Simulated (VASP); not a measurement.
# OsBrCl in VASP: notebook

Aim: see how the results for OsBrCl move with the level of theory and the settings. Levels: HSE06, LDA, PBEsol. Tasks: single point.

All numbers are computed with VASP 6.6.1; they aren't measurements. Logs are shortened: lines on timing, memory, paths and dates and some standing lists are left out, and cuts for length are marked.

## Step 1: The cell of the first run

The cell holds a slab with vacuum, 3 atoms: a = 3.716 Å, b = 3.716 Å, c = 29.906 Å, α = 90.00°, β = 90.00°, γ = 120.00°.

## Step 2: Single point, HSE06

POSCAR reads:

```
OsBrCl
1.0
    3.7160303844      0.0000000000      0.0000000000
   -1.8580151922      3.2181767141      0.0000000000
    0.0000000000      0.0000000000     29.9062340536
Os Cl Br
1 1 1
Direct
    0.0000000000      0.0000000000      0.3016662236
    0.3333333333      0.6666666667      0.3418530660
    0.6666666667      0.3333333333      0.2593025084
```

INCAR.step1 reads:

```
SYSTEM = OsBrCl
PREC = Accurate
ENCUT = 520
EDIFF = 1E-5
ISMEAR = 0
SIGMA = 0.01
LREAL = .False.
LASPH = .True.
NELM = 100
ALGO = Normal
ISIF = 2
LWAVE = .True.
LCHARG = .False.
LDIPOL = .True.
IDIPOL = 3
DIPOL = 0.5 0.5 0.301
NBANDS = 18
GGA = PE
```

INCAR.step2 reads:

```
SYSTEM = OsBrCl
PREC = Accurate
ENCUT = 520
EDIFF = 1E-7
ISMEAR = 0
SIGMA = 0.01
LREAL = .False.
LASPH = .True.
NELM = 100
ALGO = Normal
ISIF = 2
LWAVE = .False.
LCHARG = .False.
LDIPOL = .True.
IDIPOL = 3
DIPOL = 0.5 0.5 0.301
GGA = PE
LHFCALC = .True.
HFSCREEN = 0.2079
PRECFOCK = Normal
NBANDS = 18
ISTART = 1
```

KPOINTS reads:

```
Automatic mesh
0
Gamma
  6 6 1
  0 0 0
```

Potentials or basis: VASP PAW PBE potentials, release 64 (Os, Cl, Br).

Run with:

```sh
$ cat potpaw_PBE.64/Os/POTCAR potpaw_PBE.64/Cl/POTCAR potpaw_PBE.64/Br/POTCAR > POTCAR
$ cp INCAR.step1 INCAR
$ mpirun -np 1 vasp_std > vasp.out
$ cp INCAR.step2 INCAR
$ mpirun -np 1 vasp_std > vasp.out
```

OUTCAR:

```text
SYSTEM = OsBrCl
   PREC = Accurate
   ENCUT = 520
   EDIFF = 1E-7
   ISMEAR = 0
   LREAL = .False.
   LASPH = .True.
   NELM = 100
   ISIF = 2
   GGA = PE
   LHFCALC = .True.
   HFSCREEN = 0.2079
   PRECFOCK = Normal
   ISTART = 1

 ion  position               nearest neighbor table
   1  0.000  0.000  0.302-   2 2.46   2 2.46   2 2.46   3 2.49   3 2.49   3 2.49
   2  0.333  0.667  0.342-   1 2.46   1 2.46   1 2.46
   3  0.667  0.333  0.259-   1 2.49   1 2.49   1 2.49

  LATTYP: Found a hexagonal cell.
 ALAT       =     3.7160303844
 C/A-ratio  =     8.0478981494

  Lattice vectors:

 A1 = (   3.7160303844,   0.0000000000,   0.0000000000)
 A2 = (  -1.8580151922,   3.2181767141,   0.0000000000)
 A3 = (   0.0000000000,   0.0000000000,  29.9062340536)

Analysis of symmetry for initial positions (statically):
=====================================================================
 Subroutine PRICEL returns:
 Original cell was already a primitive cell.

 Routine SETGRP: Setting up the symmetry group for a
 hexagonal supercell.

 Subroutine GETGRP returns: Found  6 space group operations
 (whereof  6 operations were pure point group operations)
 out of a pool of 24 trial point group operations.

The static configuration has the point symmetry C_3v.

Analysis of symmetry for dynamics (positions and initial velocities):
=====================================================================
 Subroutine PRICEL returns:
 Original cell was already a primitive cell.

 Routine SETGRP: Setting up the symmetry group for a
 hexagonal supercell.

 Subroutine GETGRP returns: Found  6 space group operations
 (whereof  6 operations were pure point group operations)
 out of a pool of 24 trial point group operations.

The dynamic configuration has the point symmetry C_3v.

 Subroutine INISYM returns: Found  6 space group operations
 (whereof  6 operations are pure point group operations),
 and found     1 'primitive' translations

----------------------------------------------------------------------------------------

                                     Primitive cell

  volume of cell :     357.6439

  direct lattice vectors                    reciprocal lattice vectors
     3.716030384  0.000000000  0.000000000     0.269104366  0.155367478  0.000000000
    -1.858015192  3.218176714  0.000000000     0.000000000  0.310734956  0.000000000
     0.000000000  0.000000000 29.906234054     0.000000000  0.000000000  0.033437844

  length of vectors
     3.716030384  3.716030384 29.906234054     0.310734956  0.310734956  0.033437844

  position of ions in fractional coordinates (direct lattice)
     0.000000000  0.000000000  0.301666224
     0.333333333  0.666666667  0.341853066
     0.666666667  0.333333333  0.259302508

  ion indices of the primitive-cell ions
   primitive index   ion index
                 1           1
                 2           2
                 3           3

----------------------------------------------------------------------------------------

 KPOINTS: Automatic mesh

Automatic generation of k-mesh.
 Grid dimensions read from file:
 generate k-points for:    6    6    1

 Generating k-lattice:

  Cartesian coordinates                     Fractional coordinates (reciprocal lattice)
     0.044850728  0.025894580  0.000000000     0.166666667  0.000000000  0.000000000
     0.000000000  0.051789159  0.000000000     0.000000000  0.166666667  0.000000000
     0.000000000  0.000000000  0.033437844     0.000000000  0.000000000  1.000000000

  Length of vectors
     0.051789159  0.051789159  0.033437844

  Shift w.r.t. Gamma in fractional coordinates (k-lattice)
     0.000000000  0.000000000  0.000000000

 Subroutine IBZKPT returns following result:
 ===========================================

 Found      7 irreducible k-points:

 Following reciprocal coordinates:
            Coordinates               Weight
  0.000000  0.000000  0.000000      1.000000
  0.166667  0.000000  0.000000      6.000000
  0.333333  0.000000  0.000000      6.000000
  0.500000  0.000000  0.000000      3.000000
  0.166667  0.166667  0.000000      6.000000
  0.333333  0.166667  0.000000     12.000000
  0.333333  0.333333  0.000000      2.000000
   k-points           NKPTS =      7   k-points in BZ     NKDIM =     36   number of bands    NBANDS=     18
   number of dos      NEDOS =    301   number of ions     NIONS =      3
   total plane-waves  NPLWV = 175616
   dimension x,y,z NGX =    28 NGY =   28 NGZ =  224
   dimension x,y,z NGXF=    56 NGYF=   56 NGZF=  448
   ions per type =               1   1   1
   NGX,Y,Z   is equivalent  to a cutoff of  12.53, 12.53, 12.45 a.u.
   NGXF,Y,Z  is equivalent  to a cutoff of  25.05, 25.05, 24.90 a.u.
 SYSTEM =  OsBrCl
   PREC   = accura    normal or accurate (medium, high low for compatibility)
   ISTART =      1    job   : 0-new  1-cont  2-samecut
   ICHARG =      0    charge: 1-file 2-atom 10-const
   ISPIN  =      1    spin polarized calculation?
   LNONCOLLINEAR =      F non collinear calculations
   LSORBIT =      F    spin-orbit coupling
   LASPH  =      T    aspherical Exc in radial PAW
   ENCUT  =  520.0 eV  38.22 Ry    6.18 a.u.   6.91  6.91 55.61*2*pi/ulx,y,z
   NELM   =    100;   NELMIN=  2; NELMDL=  0     # of ELM steps
   EDIFF  = 0.1E-06   stopping-criterion for ELM
   LREAL  =      F    real-space projection
   EDIFFG = 0.1E-05   stopping-criterion for IOM
   NSW    =      0    number of steps for IOM
   IBRION =     -1    ionic relax: 0-MD 1-quasi-New 2-CG
   NFREE  =      0    steps in history (QN), initial steepest desc. (CG)
   ISIF   =      2    stress and relaxation
   ISYM   =      3    0-nonsym 1-usesym 2-fastsym
   POTIM  = 0.5000    time-step for ionic-motion
   TEBEG  =    0.0;   TEEND  =   0.0 temperature during run
   PSTRESS=    0.0 pullay stress
   NELECT =      22.0000    total number of electrons
   NUPDOWN=      -1.0000    fix difference up-down
   EMIN   =  10.00;   EMAX   =-10.00  energy-range for DOS
   EFERMI =   0.00;   METHOD = LEGACY
   ISMEAR =     0;   SIGMA  =   0.01  broadening in eV -4-tet -1-fermi 0-gaus
   EFERMI_NEDOS =   21; number of points for ismear=-14 and -15
   IALGO  =     38    algorithm
   IMIX   =      1    mixing-type and parameters
     AMIX     =   0.40;   BMIX     =  1.00
     AMIX_MAG =   1.60;   BMIX_MAG =  1.00
  volume/ion in A,a.u.               =     119.21       804.50
  Fermi-wavevector in a.u.,A,eV,Ry     =   0.646247  1.221230  5.682278  0.417636
  Thomas-Fermi vector in A             =   1.714168
   LORBIT       =      0    0 simple, 1 ext, 2 COOP (PROOUT), +10 PAW based schemes
   GGA     = PE    functional components
   LHFCALC =     T    Hartree Fock is set to
   PRECFOCK=normal    Normal, Fast or Accurate (Low or Medium for compatibility)
   ENCUT4O =  -1.0   cutoff for four orbital integrals eV
   NKREDX  =     1    reduce k-point grid by
   NKREDY  =     1    reduce k-point grid by
   NKREDZ  =     1    reduce k-point grid by
   AEXX    =    0.2500 exact exchange contribution
   HFSCREEN=    0.2079 screening length (either q_TF or 0.3 A-1)
   HFSCREENC=   0.2079 screening length for correlation (either q_TF or 0.3 A-1)
   ENCUTFOCK=  -1.0 apply spherical cutoff to Coloumb kernel
   IVDW    =     0    specifies the selected vdW correction
   LEPSILON=     F    determine dielectric tensor
   LRPA    =     F    only Hartree local field effects (RPA)
 non-spin polarized calculation
 Gauss-broadening in eV      SIGMA  =   0.01
  energy-cutoff  :      520.00
  volume of cell :      357.64
 maximum number of plane-waves:      9662
 NGX is ok and might be reduce to    28
  NGX = 24; NGY = 24; NGZ =180

 number of electron      21.9999997 magnetization

 dipolmoment           0.000000      0.000000      0.045500 electrons x Angstroem

 Free energy of the ion-electron system (eV)
  ---------------------------------------------------
  ext. energy  EPLUGINS =         0.00000000
  ---------------------------------------------------
  free energy    TOTEN  =       -17.84574704 eV

  energy without entropy =      -17.84574704  energy(sigma->0) =      -17.84574704

 E-fermi :  -3.7532     XC(G=0):  -1.8123

 val. band max:       -3.8034923173   @ k =   0.1667   0.0000   0.0000
 cond. band min:      -0.8555449609   @ k =   0.1667   0.0000   0.0000
 fundamental gap:      2.9479473564
 Fermi energy:        -3.7532031067

 k-point     1 :       0.0000    0.0000    0.0000
  band No.  band energies     occupation
      1     -22.6697      2.00000
      2     -21.3129      2.00000
      3     -10.8266      2.00000
      4     -10.1579      2.00000
      5     -10.1579      2.00000
      6      -7.4111      2.00000
[... 10 lines left out ...]
     17       1.8065      0.00000
     18       2.0336      0.00000

 k-point     2 :       0.1667    0.0000    0.0000
  band No.  band energies     occupation
      1     -22.4552      2.00000
      2     -21.3481      2.00000
      3     -10.6441      2.00000
      4     -10.3518      2.00000
      5      -9.9882      2.00000
      6      -8.4833      2.00000
[... 10 lines left out ...]
     17       2.4817      0.00000
     18       2.4986      0.00000

 k-point     3 :       0.3333    0.0000    0.0000
  band No.  band energies     occupation
      1     -21.9842      2.00000
      2     -21.4179      2.00000
      3     -11.1297      2.00000
      4     -10.2408      2.00000
      5      -9.6528      2.00000
      6      -9.1685      2.00000
[... 10 lines left out ...]
     17       3.2173      0.00000
     18       3.5163      0.00000

 k-point     4 :       0.5000    0.0000    0.0000
  band No.  band energies     occupation
      1     -21.7281      2.00000
      2     -21.4458      2.00000
      3     -11.7293      2.00000
      4      -9.9826      2.00000
      5      -9.5224      2.00000
      6      -8.9080      2.00000
[... 10 lines left out ...]
     17       4.6530      0.00000
     18       4.8773      0.00000

 k-point     5 :       0.1667    0.1667    0.0000
  band No.  band energies     occupation
      1     -22.1099      2.00000
      2     -21.3990      2.00000
      3     -10.6303      2.00000
      4     -10.4506      2.00000
      5      -9.8240      2.00000
      6      -9.1733      2.00000
[... 10 lines left out ...]
     17       3.0994      0.00000
     18       3.2512      0.00000

 k-point     6 :       0.3333    0.1667    0.0000
  band No.  band energies     occupation
      1     -21.7485      2.00000
      2     -21.4268      2.00000
      3     -11.3181      2.00000
      4     -10.2786      2.00000
      5      -9.6747      2.00000
      6      -9.0502      2.00000
[... 10 lines left out ...]
     17       4.3388      0.00000
     18       4.5331      0.00000

 k-point     7 :       0.3333    0.3333    0.0000
  band No.  band energies     occupation
      1     -21.6692      2.00000
      2     -21.3852      2.00000
      3     -10.9769      2.00000
      4     -10.4386      2.00000
      5     -10.3690      2.00000
      6      -8.7076      2.00000
[... 10 lines left out ...]
     17       4.9728      0.00000
     18       5.2754      0.00000

------------------------ aborting loop because EDIFF is reached ----------------------------------------

 vacuum level on the upper side and lower side of the slab       (xc-potential included)         0.302        -0.341

  FORCE on cell =-STRESS in cart. coord.  units (eV):
  Direction    XX          YY          ZZ          XY          YZ          ZX
  --------------------------------------------------------------------------------------
  -------------------------------------------------------------------------------------
  Total       -0.2315739     -0.2315739     -0.1374235      0.0000000      0.0000000      0.0000000
  in kB       -1.0374071     -1.0374071     -0.6156314      0.0000000      0.0000000      0.0000000
  external PRESSURE =      -0.8968152 kB  Pullay stress =       0.0000000 kB

 VOLUME and BASIS-vectors are now :
 -----------------------------------------------------------------------------
  energy-cutoff  :      520.00
  volume of cell :      357.64
      direct lattice vectors                 reciprocal lattice vectors
     3.716030384  0.000000000  0.000000000     0.269104366  0.155367478  0.000000000
    -1.858015192  3.218176714  0.000000000     0.000000000  0.310734956  0.000000000
     0.000000000  0.000000000 29.906234054     0.000000000  0.000000000  0.033437844

 POSITION                                       TOTAL-FORCE (eV/Angst)
 -----------------------------------------------------------------------------------
      0.00000      0.00000      9.02170         0.000000      0.000000      0.127369
     -0.00000      2.14545     10.22354        -0.000000     -0.000000     -0.110909
      1.85802      1.07273      7.75476        -0.000000      0.000000     -0.016460
 -----------------------------------------------------------------------------------
    total drift:                                0.000000      0.000000     -0.000892

  FREE ENERGIE OF THE ION-ELECTRON SYSTEM (eV)
  ---------------------------------------------------
  free  energy   TOTEN  =       -17.8457470370 eV

  energy  without entropy=      -17.8457470370  energy(sigma->0) =      -17.84574704

 vacuum level on the upper side and lower side of the slab         1.955         1.303
```

Run time: 45 min. Hardware: 1 thread of Intel Xeon 8259CL, shared host; peak memory 0.67 GiB.

Results:

- Free energy: -17.8457 eV
- Largest force: 0.127 eV/Å
- Band gap on the k mesh: 2.95 eV

Forces on the atoms (eV/Å):
```
Os   0.000  0.000  0.127
Cl   0.000  0.000 -0.111
Br   0.000  0.000 -0.016
```

Levels at points of the mesh, in eV from the valence-band top:
```
           k point  band 8  band 9  band 10  band 11  band 12  band 13  band 14  band 15
(0.00, 0.00, 0.00)   -3.43   -1.38    -1.38    -0.27     3.81     3.81     4.23     5.14
(0.50, 0.00, 0.00)   -4.21   -1.26    -0.56    -0.53     3.82     3.92     5.75     6.36
```

Caveat: the PAW data sets were made with another functional, which shifts forces and pressure a little; spin-orbit coupling is left out, which moves the levels of the heavy elements.

(Part 1 of 2 ends here.)
